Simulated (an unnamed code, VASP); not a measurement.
## One calculation of B2O3, two programs

The input INCAR:

```
  PREC = Accurate
  ENCUT = 1000
  EDIFF = 1E-6
  ISMEAR = 0
  SIGMA = 0.02
  LREAL = Auto
  LASPH = True
  NELM = 120
  ALGO = Normal
  ISIF = 2
  LWAVE = False
  LCHARG = False
  GGA = PE
  NBANDS = 49
  GGA_COMPAT = False
```

KPOINTS

```
regular mesh
0
Gamma
  3 3 4
```

POSCAR

```
B2O3
1.0
    7.0877050000      0.5507160000      1.1362870000
    0.5443440000      6.4508600000     -0.0235140000
    1.1073110000     -0.0117510000      5.5675450000
B O
6 9
Direct
    0.3718656529      0.4555573004      0.5004771498
    0.0395687373      0.6304406119      0.4948512454
    0.7486315783      0.8603999495      0.4816463994
    0.5838280319      0.2157311076      0.6982353530
    0.8465632984      0.5240938742      0.2642295039
    0.6463282545      0.3314333485      0.0844955570
    0.4553243648      0.3955511213      0.2496894957
    0.8160455608      0.3729204985      0.1221545856
    0.4591203308      0.3934107495      0.6763907505
    0.7180090657      0.7141685152      0.3277069404
    0.9087128494      0.8189662367      0.5653996405
    0.0084079507      0.4825099977      0.3442971863
    0.1925620299      0.5913680617      0.5870199824
    0.6772038111      0.2144352382      0.8701799769
    0.6147894912      0.0435333613      0.5402280255
```

Input for the unnamed code:

```yaml
crystal:
  lattice:
    - [7.087705, 0.550716, 1.136287]
    - [0.544344, 6.45086, -0.023514]
    - [1.107311, -0.011751, 5.567545]
  atoms:
    - { symbol: B, position: [0.3718656529, 0.4555573004, 0.5004771498] }
    - { symbol: B, position: [0.0395687373, 0.6304406119, 0.4948512454] }
    - { symbol: B, position: [0.7486315783, 0.8603999495, 0.4816463994] }
    - { symbol: B, position: [0.5838280319, 0.2157311076, 0.698235353] }
    - { symbol: B, position: [0.8465632984, 0.5240938742, 0.2642295039] }
    - { symbol: B, position: [0.6463282545, 0.3314333485, 0.084495557] }
    - { symbol: O, position: [0.4553243648, 0.3955511213, 0.2496894957] }
    - { symbol: O, position: [0.8160455608, 0.3729204985, 0.1221545856] }
    - { symbol: O, position: [0.4591203308, 0.3934107495, 0.6763907505] }
    - { symbol: O, position: [0.7180090657, 0.7141685152, 0.3277069404] }
    - { symbol: O, position: [0.9087128494, 0.8189662367, 0.5653996405] }
    - { symbol: O, position: [0.0084079507, 0.4825099977, 0.3442971863] }
    - { symbol: O, position: [0.1925620299, 0.5913680617, 0.5870199824] }
    - { symbol: O, position: [0.6772038111, 0.2144352382, 0.8701799769] }
    - { symbol: O, position: [0.6147894912, 0.0435333613, 0.5402280255] }
basis:
  ecutwfc: 420
kpoints:
  mp_grid: { grid: [3, 3, 4] }
hamiltonian:
  xc: pbe
scf:
  occupations: { method: gaussian, width: 0.02 }
  n_extra_bands: 8
output:
  forces: true
  stress: true
  eigenvalues: true
  populations: true
  dos:
    method: { smearing: { sigma: 0.1, scheme: gaussian } }
    projected: true
    de: 0.02
  write_density: true
  write_potential: true
  elf: true
  volumetric_format: npy
```

Alike in both runs: task single point; functional PBE; k mesh 3 × 3 × 4; occupations gaussian, width 0.02 eV; no spin polarisation.

|  | VASP | unnamed code |
| --- | --- | --- |
| version | VASP 6.6.1 | unnamed code |
| potentials or method | VASP PAW PBE potentials, release 64 (B_h, O_h) | scalar-relativistic, plane waves, PAW |
| plane-wave cutoff (eV) | 1000 | 420 |
| valence electrons in the cell | 72 | 72 |

The unnamed code gave:

* gap on the k mesh at the Fermi level (eV): 6.23
* least direct gap on the mesh (eV): 6.25
* rms of the force components (eV/Å): 0.003

Problem. Estimate VASP's values.

Solution. gap on the k mesh at the Fermi level (eV): 6.23; least direct gap on the mesh (eV): 6.25; rms of the force components (eV/Å): 0.009.

Atom by atom the forces differ by 0.008 eV/Å (rms over components). The unnamed code's warnings: xc potential rough in thin density.

Run times:

- unnamed code: 17 s of wall time on 2 threads of an Arm Neoverse V1, started by `dft run input.yaml --threads 2 --pin off --max-ram 5120MiB --backend cpu --events-out ev --progress --plain --runs-dir out`.

Each run was timed once on a host shared with other jobs, which can slow it. A time includes anything else that the run computed. The unnamed code was a development build. These times show the scale of the cost.
